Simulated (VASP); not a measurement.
# PbSe in VASP: single point with PBE-based screened hybrid with 35 % exact exchange

Aim: the single point of PbSe with PBE-based screened hybrid with 35 % exact exchange.

Program: VASP 6.6.1. These are calculated values, not measurements. Logs are shortened: lines on timing, memory, paths and dates and some standing lists are left out, and cuts for length are marked.

**1. The cell of the first run**

The cell holds a slab with vacuum, 4 atoms: a = 4.409 Å, b = 4.405 Å, c = 12.446 Å, α = 100.14°, β = 100.41°, γ = 90.00°.

**2. Single point, PBE-based screened hybrid with 35 % exact exchange**

Input file POSCAR:

```
PbSe
1.0
    4.4090481499      0.0050402805     -0.0082826192
   -0.0052571138      4.4052091211      0.0019640753
   -2.2244097933     -2.1998384102     12.0462632283
Pb Se
2 2
Direct
    0.1822088175      0.2002484073      0.3861527877
    0.8013593723      0.8135947986      0.6148422371
    0.6783450598      0.6981839882      0.3801265377
    0.3019787504      0.3181278059      0.6208564374
```

Input file INCAR.step1:

```
SYSTEM = PbSe
ALGO = Normal ; EDIFF = 1E-5
ENCUT = 520 ; GGA = PE
ISIF = 2 ; ISMEAR = 0
LASPH = .True. ; LCHARG = .False.
LREAL = .False. ; LWAVE = .True.
NBANDS = 28 ; NELM = 80
PREC = Accurate ; SIGMA = 0.05
```

Input file INCAR.step2:

```
SYSTEM = PbSe
AEXX = 0.35 ; ALGO = Normal
EDIFF = 1E-7 ; ENCUT = 520
GGA = PE ; HFSCREEN = 0.20787
ISIF = 2 ; ISMEAR = 0
ISTART = 1 ; LASPH = .True.
LCHARG = .False. ; LHFCALC = .True.
LREAL = .False. ; LWAVE = .False.
NBANDS = 28 ; NELM = 80
PREC = Accurate ; PRECFOCK = Normal
SIGMA = 0.05
```

Input file KPOINTS:

```
k-points
0
Gamma
  4 4 1
  0 0 0
```

Potentials or basis: VASP PAW PBE potentials, release 64 (Pb_d, Se).

On the command line:

```
$ cat potpaw_PBE.64/Pb_d/POTCAR potpaw_PBE.64/Se/POTCAR > POTCAR
$ cp INCAR.step1 INCAR
$ mpirun -np 1 vasp_std > vasp.out
$ cp INCAR.step2 INCAR
$ mpirun -np 1 vasp_std > vasp.out
```

OUTCAR:

```text
SYSTEM = PbSe
   AEXX = 0.35
   EDIFF = 1E-7
   ENCUT = 520
   GGA = PE
   HFSCREEN = 0.20787
   ISIF = 2
   ISMEAR = 0
   ISTART = 1
   LASPH = .True.
   LHFCALC = .True.
   LREAL = .False.
   NELM = 80
   PREC = Accurate
   PRECFOCK = Normal

 ion  position               nearest neighbor table
   1  0.182  0.200  0.386-   4 2.83   3 3.11   3 3.12   3 3.12   3 3.12
   2  0.801  0.814  0.615-   3 2.83   4 3.10   4 3.11   4 3.12   4 3.13
   3  0.678  0.698  0.380-   2 2.83   1 3.11   1 3.12   1 3.12   1 3.12
   4  0.302  0.318  0.621-   1 2.83   2 3.10   2 3.11   2 3.12   2 3.13

  LATTYP: Found a triclinic cell.
 ALAT       =    13.9004112128
 B/A-ratio  =     0.3169124013
 C/A-ratio  =     0.3171890920
 COS(alpha) =     0.0000510557
 COS(beta)  =     0.1553720273
 COS(gamma) =     0.4746081892

  Lattice vectors:

 A1 = (   2.1898954704,  -6.6000072508,  12.0360165338)
 A2 = (   0.0052571138,  -4.4052091211,  -0.0019640753)
 A3 = (   4.4090481499,   0.0050402805,  -0.0082826192)

Analysis of symmetry for initial positions (statically):
=====================================================================
 Subroutine PRICEL returns:
 Original cell was already a primitive cell.

 Routine SETGRP: Setting up the symmetry group for a
 triclinic supercell.

 Subroutine GETGRP returns: Found  1 space group operations
 (whereof  1 operations were pure point group operations)
 out of a pool of  2 trial point group operations.

The static configuration has the point symmetry C_1 .

Analysis of symmetry for dynamics (positions and initial velocities):
=====================================================================
 Subroutine PRICEL returns:
 Original cell was already a primitive cell.

 Routine SETGRP: Setting up the symmetry group for a
 triclinic supercell.

 Subroutine GETGRP returns: Found  1 space group operations
 (whereof  1 operations were pure point group operations)
 out of a pool of  2 trial point group operations.

The dynamic configuration has the point symmetry C_1 .

 Subroutine INISYM returns: Found  1 space group operations
 (whereof  1 operations are pure point group operations),
 and found     1 'primitive' translations

----------------------------------------------------------------------------------------

                                     Primitive cell

  volume of cell :     233.9100

  direct lattice vectors                    reciprocal lattice vectors
     4.409048150  0.005040281 -0.008282619     0.226884824  0.000252061  0.041941581
    -0.005257114  4.405209121  0.001964075    -0.000181677  0.226985296  0.041417562
    -2.224409793 -2.199838410 12.046263228     0.000156028 -0.000036835  0.083035380

  length of vectors
     4.409058810  4.405212696 12.445872638     0.230729026  0.230733119  0.083035534

  position of ions in fractional coordinates (direct lattice)
     0.182208817  0.200248407  0.386152788
     0.801359372  0.813594799  0.614842237
     0.678345060  0.698183988  0.380126538
     0.301978750  0.318127806  0.620856437

  ion indices of the primitive-cell ions
   primitive index   ion index
                 1           1
                 2           2
                 3           3
                 4           4

----------------------------------------------------------------------------------------

 KPOINTS: k-points

Automatic generation of k-mesh.
 Grid dimensions read from file:
 generate k-points for:    4    4    1

 Generating k-lattice:

  Cartesian coordinates                     Fractional coordinates (reciprocal lattice)
     0.056721206  0.000063015  0.010485395     0.250000000  0.000000000  0.000000000
    -0.000045419  0.056746324  0.010354390     0.000000000  0.250000000 -0.000000000
     0.000156028 -0.000036835  0.083035380     0.000000000  0.000000000  1.000000000

  Length of vectors
     0.057682256  0.057683280  0.083035534

  Shift w.r.t. Gamma in fractional coordinates (k-lattice)
     0.000000000  0.000000000  0.000000000

 Subroutine IBZKPT returns following result:
 ===========================================

 Found     10 irreducible k-points:

 Following reciprocal coordinates:
            Coordinates               Weight
  0.000000  0.000000  0.000000      1.000000
  0.250000  0.000000 -0.000000      2.000000
  0.500000  0.000000 -0.000000      1.000000
  0.000000  0.250000  0.000000      2.000000
  0.250000  0.250000  0.000000      2.000000
  0.500000  0.250000  0.000000      2.000000
 -0.250000  0.250000  0.000000      2.000000
  0.000000  0.500000  0.000000      1.000000
  0.250000  0.500000  0.000000      2.000000
  0.500000  0.500000  0.000000      1.000000
   k-points           NKPTS =     10   k-points in BZ     NKDIM =     16   number of bands    NBANDS=     28
   number of dos      NEDOS =    301   number of ions     NIONS =      4
   total plane-waves  NPLWV = 124416
   dimension x,y,z NGX =    36 NGY =   36 NGZ =   96
   dimension x,y,z NGXF=    72 NGYF=   72 NGZF=  192
   ions per type =               2   2
   NGX,Y,Z   is equivalent  to a cutoff of  13.57, 13.59, 12.82 a.u.
   NGXF,Y,Z  is equivalent  to a cutoff of  27.15, 27.17, 25.65 a.u.
 SYSTEM =  PbSe
   PREC   = accura    normal or accurate (medium, high low for compatibility)
   ISTART =      1    job   : 0-new  1-cont  2-samecut
   ICHARG =      0    charge: 1-file 2-atom 10-const
   ISPIN  =      1    spin polarized calculation?
   LNONCOLLINEAR =      F non collinear calculations
   LSORBIT =      F    spin-orbit coupling
   LASPH  =      T    aspherical Exc in radial PAW
   ENCUT  =  520.0 eV  38.22 Ry    6.18 a.u.   8.20  8.19 23.14*2*pi/ulx,y,z
   NELM   =     80;   NELMIN=  2; NELMDL=  0     # of ELM steps
   EDIFF  = 0.1E-06   stopping-criterion for ELM
   LREAL  =      F    real-space projection
   EDIFFG = 0.1E-05   stopping-criterion for IOM
   NSW    =      0    number of steps for IOM
   IBRION =     -1    ionic relax: 0-MD 1-quasi-New 2-CG
   NFREE  =      0    steps in history (QN), initial steepest desc. (CG)
   ISIF   =      2    stress and relaxation
   ISYM   =      3    0-nonsym 1-usesym 2-fastsym
   POTIM  = 0.5000    time-step for ionic-motion
   TEBEG  =    0.0;   TEEND  =   0.0 temperature during run
   PSTRESS=    0.0 pullay stress
   NELECT =      40.0000    total number of electrons
   NUPDOWN=      -1.0000    fix difference up-down
   EMIN   =  10.00;   EMAX   =-10.00  energy-range for DOS
   EFERMI =   0.00;   METHOD = LEGACY
   ISMEAR =     0;   SIGMA  =   0.05  broadening in eV -4-tet -1-fermi 0-gaus
   EFERMI_NEDOS =   21; number of points for ismear=-14 and -15
   IALGO  =     38    algorithm
   IMIX   =      1    mixing-type and parameters
     AMIX     =   0.40;   BMIX     =  1.00
     AMIX_MAG =   1.60;   BMIX_MAG =  1.00
  volume/ion in A,a.u.               =      58.48       394.63
  Fermi-wavevector in a.u.,A,eV,Ry     =   0.908682  1.717160 11.234370  0.825703
  Thomas-Fermi vector in A             =   2.032637
   LORBIT       =      0    0 simple, 1 ext, 2 COOP (PROOUT), +10 PAW based schemes
   GGA     = PE    functional components
   LHFCALC =     T    Hartree Fock is set to
   PRECFOCK=normal    Normal, Fast or Accurate (Low or Medium for compatibility)
   ENCUT4O =  -1.0   cutoff for four orbital integrals eV
   NKREDX  =     1    reduce k-point grid by
   NKREDY  =     1    reduce k-point grid by
   NKREDZ  =     1    reduce k-point grid by
   AEXX    =    0.3500 exact exchange contribution
   HFSCREEN=    0.2079 screening length (either q_TF or 0.3 A-1)
   HFSCREENC=   0.2079 screening length for correlation (either q_TF or 0.3 A-1)
   ENCUTFOCK=  -1.0 apply spherical cutoff to Coloumb kernel
   IVDW    =     0    specifies the selected vdW correction
   LEPSILON=     F    determine dielectric tensor
   LRPA    =     F    only Hartree local field effects (RPA)
 non-spin polarized calculation
 Gauss-broadening in eV      SIGMA  =   0.05
  energy-cutoff  :      520.00
  volume of cell :      233.91
 maximum number of plane-waves:      6327
 NGX is ok and might be reduce to    36

 number of electron      40.0000000 magnetization

 Free energy of the ion-electron system (eV)
  ---------------------------------------------------
  ext. energy  EPLUGINS =         0.00000000
  ---------------------------------------------------
  free energy    TOTEN  =       -20.48835415 eV

  energy without entropy =      -20.48835415  energy(sigma->0) =      -20.48835415

 E-fermi :  -0.4846     XC(G=0):  -4.3536

 val. band max:       -0.7598176297   @ k =   0.5000   0.0000  -0.0000
 cond. band min:       1.6420135469   @ k =   0.0000   0.5000   0.0000
 fundamental gap:      2.4018311767
 Fermi energy:        -0.4845740732

 k-point     1 :       0.0000    0.0000    0.0000
  band No.  band energies     occupation
      1     -19.5198      2.00000
      2     -19.4238      2.00000
      3     -19.4167      2.00000
      4     -19.4085      2.00000
      5     -19.4074      2.00000
      6     -19.3974      2.00000
[... 20 lines left out ...]
     27       6.1369      0.00000
     28       6.1390      0.00000

 k-point     2 :       0.2500    0.0000   -0.0000
  band No.  band energies     occupation
      1     -19.4924      2.00000
      2     -19.4287      2.00000
      3     -19.4185      2.00000
      4     -19.4162      2.00000
      5     -19.4125      2.00000
      6     -19.3978      2.00000
[... 20 lines left out ...]
     27       4.9394      0.00000
     28       6.6646      0.00000

 k-point     3 :       0.5000    0.0000   -0.0000
  band No.  band energies     occupation
      1     -19.4454      2.00000
      2     -19.4443      2.00000
      3     -19.4372      2.00000
      4     -19.4367      2.00000
      5     -19.3978      2.00000
      6     -19.3974      2.00000
[... 182 lines left out ...]
      3     -19.4129      2.00000
      4     -19.4128      2.00000
      5     -19.3966      2.00000
      6     -19.3966      2.00000
[... 20 lines left out ...]
     27       5.9361      0.00000
     28       6.3524      0.00000

 k-point    10 :       0.5000    0.5000    0.0000
  band No.  band energies     occupation
      1     -19.5201      2.00000
      2     -19.5199      2.00000
      3     -19.4057      2.00000
      4     -19.4057      2.00000
      5     -19.3980      2.00000
      6     -19.3979      2.00000
[... 20 lines left out ...]
     27       6.7936      0.00000
     28       6.9097      0.00000

------------------------ aborting loop because EDIFF is reached ----------------------------------------

  FORCE on cell =-STRESS in cart. coord.  units (eV):
  Direction    XX          YY          ZZ          XY          YZ          ZX
  --------------------------------------------------------------------------------------
  -------------------------------------------------------------------------------------
  Total       -1.0512841     -1.0238938     -1.6767345      0.0000633      0.0097496     -0.0154739
  in kB       -7.2008188     -7.0132081    -11.4848703      0.0004338      0.0667806     -0.1059889
  external PRESSURE =      -8.5662991 kB  Pullay stress =       0.0000000 kB

 VOLUME and BASIS-vectors are now :
 -----------------------------------------------------------------------------
  energy-cutoff  :      520.00
  volume of cell :      233.91
      direct lattice vectors                 reciprocal lattice vectors
     4.409048150  0.005040281 -0.008282619     0.226884824  0.000252061  0.041941581
    -0.005257114  4.405209121  0.001964075    -0.000181677  0.226985296  0.041417562
    -2.224409793 -2.199838410 12.046263228     0.000156028 -0.000036835  0.083035380

 POSITION                                       TOTAL-FORCE (eV/Angst)
 -----------------------------------------------------------------------------------
     -0.05665      0.03358      4.65058         0.005327     -0.001672      0.212875
      2.16129      2.23554      7.40151        -0.001917     -0.000917     -0.213893
      2.14163      2.24285      4.57486         0.004618      0.001747      0.350381
     -0.05127      0.03716      7.47712        -0.008028      0.000843     -0.349363
 -----------------------------------------------------------------------------------
    total drift:                                0.000015     -0.000066     -0.000130

  FREE ENERGIE OF THE ION-ELECTRON SYSTEM (eV)
  ---------------------------------------------------
  free  energy   TOTEN  =       -20.4883541519 eV

  energy  without entropy=      -20.4883541519  energy(sigma->0) =      -20.48835415
```

It took 2.3 h on 1 thread of Oxide Virtual Turin-like, shared host; peak memory 0.51 GiB.

Results:

| Item | Value |
| --- | --- |
| Free energy | -20.4884 eV |
| Largest force | 0.350 eV/Å |
| Band gap on the k mesh | 2.40 eV (least direct gap 2.41 eV) |

Forces on the atoms (eV/Å):
```
Pb   0.005 -0.002  0.213
Pb  -0.002 -0.001 -0.214
Se   0.005  0.002  0.350
Se  -0.008  0.001 -0.349
```

Levels at points of the mesh, in eV from the valence-band top:
```csv
k point,band 16,band 17,band 18,band 19,band 20,band 21,band 22,band 23,band 24,band 25
"(0.00, 0.00, 0.00)",-2.73,-2.72,-1.59,-1.58,-0.59,3.06,4.62,5.49,6.12,6.18
"(0.50, 0.00, 0.00)",-2.03,-1.12,-1.12,-0.01,0.00,2.41,2.41,3.40,3.40,3.99
"(0.00, 0.50, 0.00)",-2.03,-1.13,-1.12,-0.01,-0.01,2.40,2.41,3.39,3.39,3.99
"(0.50, 0.50, 0.00)",-4.55,-3.10,-3.10,-1.60,-1.60,4.75,4.78,6.06,6.10,6.67
```

Caveat: there is no dipole correction, which matters where the two faces differ; the PAW data sets were made with another functional, which shifts forces and pressure a little; spin-orbit coupling is left out, which moves the levels of the heavy elements.
